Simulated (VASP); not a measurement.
# ScHCl2 (P6/mmm) in VASP: a series of runs, part 2 of 2

VASP 6.6.1. Earlier steps stand in the parts before.

### 4 Single point, PBE

INCAR reads:

```
SYSTEM = ScHCl2
  PREC = Accurate
  ENCUT = 500
  EDIFF = 1E-6
  ISMEAR = 0
  SIGMA = 0.02
  LREAL = .False.
  LASPH = .True.
  NELM = 120
  ALGO = Normal
  ISIF = 2
  LWAVE = .False.
  LCHARG = .False.
  GGA = PE
  NBANDS = 21
  GGA_COMPAT = .False.
```

KPOINTS reads:

```
Automatic mesh
0
Gamma
  6 6 8
  0 0 0
```

POSCAR reads:

```
ScHCl2
1.0
    4.9747056248      0.0000000034      0.0000000000
   -2.4873528153      4.3082214458      0.0000000000
    0.0000000000      0.0000000000      3.4700634077
Sc H Cl
1 1 2
Direct
    0.0000000000      0.0000000000      0.5000000000
    0.0000000000      0.0000000000      0.0000000000
    0.3333333333      0.6666666667      0.0000000000
    0.6666666667      0.3333333333      0.0000000000
```

Potentials or basis: VASP PAW PBE potentials, release 64 (Sc_sv, H, Cl).

Command:

```
cat potpaw_PBE.64/Sc_sv/POTCAR potpaw_PBE.64/H/POTCAR potpaw_PBE.64/Cl/POTCAR > POTCAR
mpirun -np 1 vasp_std > vasp.out
```

OUTCAR:

```text
SYSTEM = ScHCl2
   PREC = Accurate
   ENCUT = 500
   EDIFF = 1E-6
   ISMEAR = 0
   LREAL = .False.
   LASPH = .True.
   NELM = 120
   ISIF = 2
   GGA = PE

 ion  position               nearest neighbor table
   1  0.000  0.000  0.500-   2 1.74   2 1.74
   2  0.000  0.000  0.000-   1 1.74   1 1.74
   3  0.333  0.667  0.000-
   4  0.667  0.333  0.000-

  LATTYP: Found a hexagonal cell.
 ALAT       =     4.9747056248
 C/A-ratio  =     0.6975414566

  Lattice vectors:

 A1 = (   4.9747056248,   0.0000000034,   0.0000000000)
 A2 = (  -2.4873528153,   4.3082214458,   0.0000000000)
 A3 = (   0.0000000000,   0.0000000000,   3.4700634077)

Analysis of symmetry for initial positions (statically):
=====================================================================
 Subroutine PRICEL returns:
 Original cell was already a primitive cell.

 Routine SETGRP: Setting up the symmetry group for a
 hexagonal supercell.

[... 166 lines left out ...]
  free energy    TOTEN  =       -15.63102373 eV

  energy without entropy =      -15.63102373  energy(sigma->0) =      -15.63102373

 E-fermi :   3.0153     XC(G=0):  -9.1906

 val. band max:        2.7852827546   @ k =   0.3333   0.3333   0.5000
 cond. band min:       3.6157828355   @ k =   0.0000   0.0000   0.5000
 fundamental gap:      0.8305000809
 Fermi energy:         3.0153040177

 k-point     1 :       0.0000    0.0000    0.0000
  band No.  band energies     occupation
      1     -48.3139      2.00000
      2     -26.9695      2.00000
      3     -26.9695      2.00000
      4     -26.5631      2.00000
      5     -12.4721      2.00000
      6     -10.7017      2.00000
[... 565 lines left out ...]
     20       8.5723      0.00000
     21      10.1258      0.00000

 [... further k-points ...]

------------------------ aborting loop because EDIFF is reached ----------------------------------------

  FORCE on cell =-STRESS in cart. coord.  units (eV):
  Direction    XX          YY          ZZ          XY          YZ          ZX
  --------------------------------------------------------------------------------------
  -------------------------------------------------------------------------------------
  Total       -0.0367373     -0.0367373      0.0618826     -0.0000000     -0.0000000     -0.0000000
  in kB       -0.7914352     -0.7914352      1.3331425     -0.0000000     -0.0000000     -0.0000000
  external PRESSURE =      -0.0832426 kB  Pullay stress =       0.0000000 kB

 VOLUME and BASIS-vectors are now :
 -----------------------------------------------------------------------------
  energy-cutoff  :      500.00
  volume of cell :       74.37
      direct lattice vectors                 reciprocal lattice vectors
     4.974705625  0.000000003  0.000000000     0.201016919  0.116057173  0.000000000
    -2.487352815  4.308221446  0.000000000    -0.000000000  0.232114345  0.000000000
     0.000000000  0.000000000  3.470063408     0.000000000  0.000000000  0.288179172

 POSITION                                       TOTAL-FORCE (eV/Angst)
 -----------------------------------------------------------------------------------
      0.00000      0.00000      1.73503         0.000000      0.000000      0.000000
      0.00000      0.00000      0.00000         0.000000      0.000000      0.000000
     -0.00000      2.87215      0.00000         0.000000     -0.000000      0.000000
      2.48735      1.43607      0.00000        -0.000000      0.000000      0.000000
 -----------------------------------------------------------------------------------
    total drift:                                0.000000      0.000000      0.000000

  FREE ENERGIE OF THE ION-ELECTRON SYSTEM (eV)
  ---------------------------------------------------
  free  energy   TOTEN  =       -15.6310237306 eV

  energy  without entropy=      -15.6310237306  energy(sigma->0) =      -15.63102373
```

OSZICAR:

```text
N       E                     dE             d eps       ncg     rms          rms(c)
DAV:   1     0.260654388333E+03    0.26065E+03   -0.11795E+04  1478   0.111E+03
DAV:   2     0.120960210125E+02   -0.24856E+03   -0.24079E+03  1518   0.344E+02
DAV:   3    -0.186279774915E+02   -0.30724E+02   -0.28202E+02  2156   0.109E+02
DAV:   4    -0.199641486767E+02   -0.13362E+01   -0.13325E+01  2032   0.235E+01
DAV:   5    -0.199855938689E+02   -0.21445E-01   -0.21440E-01  2005   0.301E+00    0.107E+01
DAV:   6    -0.161235264284E+02    0.38621E+01   -0.56612E+00  2215   0.218E+01    0.476E+00
DAV:   7    -0.157187022556E+02    0.40482E+00   -0.14207E+00  2183   0.992E+00    0.280E+00
DAV:   8    -0.159928059457E+02   -0.27410E+00   -0.27465E+00  2162   0.172E+01    0.284E+00
DAV:   9    -0.156623353774E+02    0.33047E+00   -0.54608E-01  2228   0.699E+00    0.104E+00
DAV:  10    -0.156450366534E+02    0.17299E-01   -0.21564E-02  2179   0.101E+00    0.718E-01
DAV:  11    -0.156338343763E+02    0.11202E-01   -0.19315E-02  2401   0.971E-01    0.331E-01
DAV:  12    -0.156314692408E+02    0.23651E-02   -0.24554E-02  2239   0.127E+00    0.123E-01
DAV:  13    -0.156310669419E+02    0.40230E-03   -0.16252E-03  2196   0.347E-01    0.616E-02
DAV:  14    -0.156310375516E+02    0.29390E-04   -0.66723E-05  2168   0.506E-02    0.312E-02
DAV:  15    -0.156310241068E+02    0.13445E-04   -0.56759E-05  2216   0.535E-02    0.514E-03
DAV:  16    -0.156310237306E+02    0.37620E-06   -0.18402E-06  1448   0.894E-03
   1 F= -.15631024E+02 E0= -.15631024E+02  d E =-.280561E-61
```

It took 46 s on 1 thread of Intel Xeon (Emerald Rapids), shared host; peak memory 0.21 GiB.

What came out:

```yaml
Free_energy: -15.6310 eV
Pressure: 0.0 GPa
Band_gap_on_the_k_mesh: 0.83 eV (least direct gap 1.20 eV)
```

Levels at points of the mesh, in eV from the valence-band top:
| k point | band 9 | band 10 | band 11 | band 12 | band 13 | band 14 | band 15 | band 16 | band 17 | band 18 |
| --- | --- | --- | --- | --- | --- | --- | --- | --- | --- | --- |
| (0.00, 0.00, 0.00) | -4.13 | -2.08 | -1.71 | -1.71 | -0.79 | 1.41 | 1.47 | 1.47 | 1.65 | 1.65 |
| (0.50, 0.00, 0.00) | -2.81 | -1.80 | -1.60 | -1.26 | -0.94 | 0.98 | 1.61 | 1.62 | 1.90 | 2.98 |
| (0.00, 0.00, 0.50) | -3.55 | -2.43 | -1.92 | -1.85 | -1.85 | 0.83 | 0.83 | 1.69 | 1.69 | 1.83 |
| (0.50, 0.00, 0.50) | -3.94 | -3.46 | -1.43 | -0.57 | -0.36 | 1.09 | 1.16 | 1.23 | 1.38 | 1.62 |

### 5 Single point, PBE, collinear spin

This run uses another cell than the first one, of 20.85 Å³/atom.

INCAR reads:

```
SYSTEM = ScHCl2
PREC = Accurate
ENCUT = 500
EDIFF = 1E-6
ISMEAR = 0
SIGMA = 0.1
LREAL = .False.
LASPH = .True.
NELM = 200
ALGO = Normal
ISIF = 2
LWAVE = .False.
LCHARG = .False.
ISPIN = 2
MAGMOM = 1 0 0 0
LORBIT = 11
LMAXMIX = 4
GGA = PE
NBANDS = 25
GGA_COMPAT = .False.
```

KPOINTS reads:

```
regular mesh
0
Gamma
  6 6 4
  0 0 0
```

POSCAR reads:

```
ScHCl2
1.0
    4.2432059500      0.0000000000      0.0000000000
   -2.1216029800      3.6747241500      0.0000000000
    0.0000000000      0.0000000000      5.3476018900
Sc H Cl
1 1 2
Direct
    0.0000000000      0.0000000000      0.5000000000
    0.0000000000      0.0000000000      0.0000000000
    0.3333333300      0.6666666700      0.0000000000
    0.6666666700      0.3333333300      0.0000000000
```

Potentials or basis: VASP PAW PBE potentials, release 64 (Sc_sv, H, Cl).

Command:

```
cat potpaw_PBE.64/Sc_sv/POTCAR potpaw_PBE.64/H/POTCAR potpaw_PBE.64/Cl/POTCAR > POTCAR
mpirun -np 1 vasp_std > vasp.out
```

OUTCAR:

```text
SYSTEM = ScHCl2
   PREC = Accurate
   ENCUT = 500
   EDIFF = 1E-6
   ISMEAR = 0
   LREAL = .False.
   LASPH = .True.
   NELM = 200
   ISIF = 2
   ISPIN = 2
   LORBIT = 11
   GGA = PE

 ion  position               nearest neighbor table
   1  0.000  0.000  0.500-
   2  0.000  0.000  0.000-
   3  0.333  0.667  0.000-   4 2.45   4 2.45   4 2.45
   4  0.667  0.333  0.000-   3 2.45   3 2.45   3 2.45

  LATTYP: Found a hexagonal cell.
 ALAT       =     4.2432059500
 C/A-ratio  =     1.2602739422

  Lattice vectors:

 A1 = (   4.2432059500,   0.0000000000,   0.0000000000)
 A2 = (  -2.1216029800,   3.6747241500,   0.0000000000)
 A3 = (   0.0000000000,   0.0000000000,   5.3476018900)

Analysis of symmetry for initial positions (statically):
=====================================================================
 Subroutine PRICEL returns:
 Original cell was already a primitive cell.

 Routine SETGRP: Setting up the symmetry group for a
 hexagonal supercell.

 Subroutine GETGRP returns: Found 24 space group operations
 (whereof 24 operations were pure point group operations)
 out of a pool of 24 trial point group operations.

The static configuration has the point symmetry D_6h.

Analysis of symmetry for dynamics (positions and initial velocities):
=====================================================================
 Subroutine PRICEL returns:
 Original cell was already a primitive cell.

 Routine SETGRP: Setting up the symmetry group for a
 hexagonal supercell.

 Subroutine GETGRP returns: Found 24 space group operations
 (whereof 24 operations were pure point group operations)
 out of a pool of 24 trial point group operations.

The dynamic configuration has the point symmetry D_6h.

Analysis of structural, dynamic, and magnetic symmetry:
=====================================================================
 Subroutine PRICEL returns:
 Original cell was already a primitive cell.

 Routine SETGRP: Setting up the symmetry group for a
 hexagonal supercell.

 Subroutine GETGRP returns: Found 24 space group operations
 (whereof 24 operations were pure point group operations)
 out of a pool of 24 trial point group operations.

The overall configuration has the point symmetry D_6h.

 Subroutine INISYM returns: Found 24 space group operations
 (whereof 24 operations are pure point group operations),
 and found     1 'primitive' translations

----------------------------------------------------------------------------------------

                                     Primitive cell

  volume of cell :      83.3831

  direct lattice vectors                    reciprocal lattice vectors
     4.243205950  0.000000000  0.000000000     0.235670861  0.136064635  0.000000000
    -2.121602980  3.674724150  0.000000000     0.000000000  0.272129270  0.000000000
     0.000000000  0.000000000  5.347601890     0.000000000  0.000000000  0.186999710

  length of vectors
     4.243205950  4.243205956  5.347601890     0.272129270  0.272129270  0.186999710

  position of ions in fractional coordinates (direct lattice)
     0.000000000  0.000000000  0.500000000
     0.000000000  0.000000000  0.000000000
     0.333333330  0.666666670  0.000000000
     0.666666670  0.333333330  0.000000000

  ion indices of the primitive-cell ions
   primitive index   ion index
                 1           1
                 2           2
[... 71 lines left out ...]
   LREAL  =      F    real-space projection
   EDIFFG = 0.1E-04   stopping-criterion for IOM
   NSW    =      0    number of steps for IOM
   IBRION =     -1    ionic relax: 0-MD 1-quasi-New 2-CG
   NFREE  =      0    steps in history (QN), initial steepest desc. (CG)
   ISIF   =      2    stress and relaxation
   ISYM   =      2    0-nonsym 1-usesym 2-fastsym
   POTIM  = 0.5000    time-step for ionic-motion
   TEBEG  =    0.0;   TEEND  =   0.0 temperature during run
   PSTRESS=    0.0 pullay stress
   NELECT =      26.0000    total number of electrons
   NUPDOWN=      -1.0000    fix difference up-down
   EMIN   =  10.00;   EMAX   =-10.00  energy-range for DOS
   EFERMI =   0.00;   METHOD = LEGACY
   ISMEAR =     0;   SIGMA  =   0.10  broadening in eV -4-tet -1-fermi 0-gaus
   EFERMI_NEDOS =   21; number of points for ismear=-14 and -15
   IALGO  =     38    algorithm
   IMIX   =      4    mixing-type and parameters
     AMIX     =   0.40;   BMIX     =  1.00
     AMIX_MAG =   1.60;   BMIX_MAG =  1.00
  volume/ion in A,a.u.               =      20.85       140.67
  Fermi-wavevector in a.u.,A,eV,Ry     =   1.110129  2.097839 16.767624  1.232386
  Thomas-Fermi vector in A             =   2.246677
   LORBIT       =     11    0 simple, 1 ext, 2 COOP (PROOUT), +10 PAW based schemes
   GGA     = PE    functional components
   LHFCALC =     F    Hartree Fock is set to
   AEXX    =    0.0000 exact exchange contribution
   IVDW    =     0    specifies the selected vdW correction
   LEPSILON=     F    determine dielectric tensor
   LRPA    =     F    only Hartree local field effects (RPA)
 spin polarized calculation
 Gauss-broadening in eV      SIGMA  =   0.10
  energy-cutoff  :      500.00
  volume of cell :       83.38
 maximum number of plane-waves:      2136
 NGX is ok and might be reduce to    32
   NGX = 15   NGY = 15   NGZ = 19

 number of electron      25.9999999 magnetization       0.0085603

 number of electron      25.9999999 magnetization      -0.0026997

 Free energy of the ion-electron system (eV)
  ---------------------------------------------------
  ext. energy  EPLUGINS =         0.00000000
  ---------------------------------------------------
  free energy    TOTEN  =        -9.40509149 eV

  energy without entropy =       -9.37730682  energy(sigma->0) =       -9.39119915

 E-fermi :   3.3796     XC(G=0):  -8.8430

 val. band max:        3.3795379077   @ k =   0.5000   0.0000   0.5000
 cond. band min:       3.3799085566   @ k =   0.5000   0.0000   0.5000
 fundamental gap:      0.0003706489
 Fermi energy:         3.3796125748

 spin component 1

 k-point     1 :       0.0000    0.0000    0.0000
  band No.  band energies     occupation
      1     -47.9975      1.00000
      2     -26.6056      1.00000
      3     -26.6056      1.00000
      4     -26.5038      1.00000
      5     -14.5676      1.00000
      6     -10.3388      1.00000
[... 577 lines left out ...]
     24      12.1902      0.00000
     25      13.6817      0.00000
 Fermi energy:         3.3796125748

 spin component 2

 k-point     1 :       0.0000    0.0000    0.0000
  band No.  band energies     occupation
      1     -47.9985      1.00000
      2     -26.6068      1.00000
      3     -26.6068      1.00000
      4     -26.5046      1.00000
      5     -14.5679      1.00000
      6     -10.3391      1.00000
[... 577 lines left out ...]
     24      12.1896      0.00000
     25      13.6812      0.00000

------------------------ aborting loop because EDIFF is reached ----------------------------------------

  FORCE on cell =-STRESS in cart. coord.  units (eV):
  Direction    XX          YY          ZZ          XY          YZ          ZX
  --------------------------------------------------------------------------------------
  -------------------------------------------------------------------------------------
  Total        5.9318074      5.9318074     -7.2922797     -0.0000000      0.0000000     -0.0000000
  in kB      113.9776510    113.9776513   -140.1186616     -0.0000002      0.0000000     -0.0000000
  external PRESSURE =      29.2788802 kB  Pullay stress =       0.0000000 kB

 VOLUME and BASIS-vectors are now :
 -----------------------------------------------------------------------------
  energy-cutoff  :      500.00
  volume of cell :       83.38
      direct lattice vectors                 reciprocal lattice vectors
     4.243205950  0.000000000  0.000000000     0.235670861  0.136064635  0.000000000
    -2.121602980  3.674724150  0.000000000     0.000000000  0.272129270  0.000000000
     0.000000000  0.000000000  5.347601890     0.000000000  0.000000000  0.186999710

 POSITION                                       TOTAL-FORCE (eV/Angst)
 -----------------------------------------------------------------------------------
      0.00000      0.00000      2.67380         0.000000      0.000000     -0.000000
      0.00000      0.00000      0.00000         0.000000      0.000000     -0.000000
     -0.00000      2.44982      0.00000        -0.000000      0.000000     -0.000000
      2.12160      1.22491      0.00000         0.000000     -0.000000      0.000000
 -----------------------------------------------------------------------------------
    total drift:                               -0.000000      0.000000      0.000000

  FREE ENERGIE OF THE ION-ELECTRON SYSTEM (eV)
  ---------------------------------------------------
  free  energy   TOTEN  =        -9.4050914904 eV

  energy  without entropy=       -9.3773068175  energy(sigma->0) =       -9.39119915

 total charge

# of ion       s       p       d       tot
------------------------------------------
    1        2.172   5.978   0.911   9.060
    2        0.422   0.006   0.000   0.427
    3        1.657   3.344   0.000   5.001
    4        1.657   3.344   0.000   5.001
--------------------------------------------------
tot          5.908  12.671   0.911  19.490

 magnetization (x)

# of ion       s       p       d       tot
------------------------------------------
    1       -0.000  -0.000  -0.001  -0.001
    2       -0.000  -0.000   0.000  -0.000
    3       -0.000  -0.000   0.000  -0.000
    4       -0.000  -0.000   0.000  -0.000
--------------------------------------------------
tot         -0.000  -0.001  -0.001  -0.002
```

Run time: 2.9 min. Hardware: 1 thread of Intel Xeon (Emerald Rapids), shared host; peak memory 0.26 GiB.

What came out:

| Quantity | Value |
| --- | --- |
| Free energy | -9.4051 eV |
| Pressure | 2.9 GPa |
| Band gap on the k mesh | zero (filled and empty bands overlap) |
| Net moment | 0.00 μB per cell |
| Valence electrons inside the program's atomic spheres | Sc 9.06; H 0.43; Cl 5.00 |

Levels at points of the mesh, in eV from the Fermi level:
Spin up:
```csv
k point,band 10,band 11,band 12,band 13,band 14,band 15,band 16,band 17
"(0.00, 0.00, 0.00)",-2.61,-2.22,-2.07,-2.07,-1.76,0.37,0.37,0.83
"(0.50, 0.00, 0.00)",-3.67,-1.38,-0.60,-0.50,-0.06,0.64,0.94,0.97
"(0.00, 0.00, 0.50)",-2.29,-2.18,-2.18,-1.77,-0.68,0.26,0.26,1.12
"(0.50, 0.00, 0.50)",-4.05,-1.40,0.00,0.05,0.06,0.50,0.62,0.87
```
Spin down:
```
           k point  band 11  band 12  band 13  band 14  band 15  band 16
(0.00, 0.00, 0.00)    -2.22    -2.07    -2.07    -1.76     0.37     0.37
(0.50, 0.00, 0.00)    -1.38    -0.60    -0.50    -0.06     0.64     0.94
(0.00, 0.00, 0.50)    -2.18    -2.18    -1.77    -0.68     0.25     0.25
(0.50, 0.00, 0.50)    -1.40     0.00     0.05     0.05     0.50     0.62
```

Caveat: the stress differs along the axes, from -14 to 11 GPa.

### 6 The runs side by side

| task | spin | cell | k mesh | smearing | gap on the mesh (eV) | pressure (GPa) |
| --- | --- | --- | --- | --- | --- | --- |
| relaxation of cell and atoms | off | relaxed from a = 4.975, b = 4.975, c = 3.470 Å, angles 90.0, 90.0, 120.0°, 4 atoms | 6 × 6 × 8 | gaussian 0.02 eV | 0.83 | 0.0 |
| single point | off | a = 4.975, b = 4.975, c = 3.470 Å, angles 90.0, 90.0, 120.0°, 4 atoms | 6 × 6 × 8 | gaussian 0.02 eV | 0.83 | 0.0 |
| single point | collinear | a = 4.243, b = 4.243, c = 5.348 Å, angles 90.0, 90.0, 120.0°, 4 atoms | 6 × 6 × 4 | gaussian 0.1 eV | none | 2.9 |

Alike in all rows: level PBE; potentials or basis VASP PAW PBE potentials, release 64 (Sc_sv, H, Cl); cutoff (eV) 500.

Caveats: the stress differs along the axes, from -14 to 11 GPa (at least some runs).

Absolute energies hang on the potentials; compare differences alone.
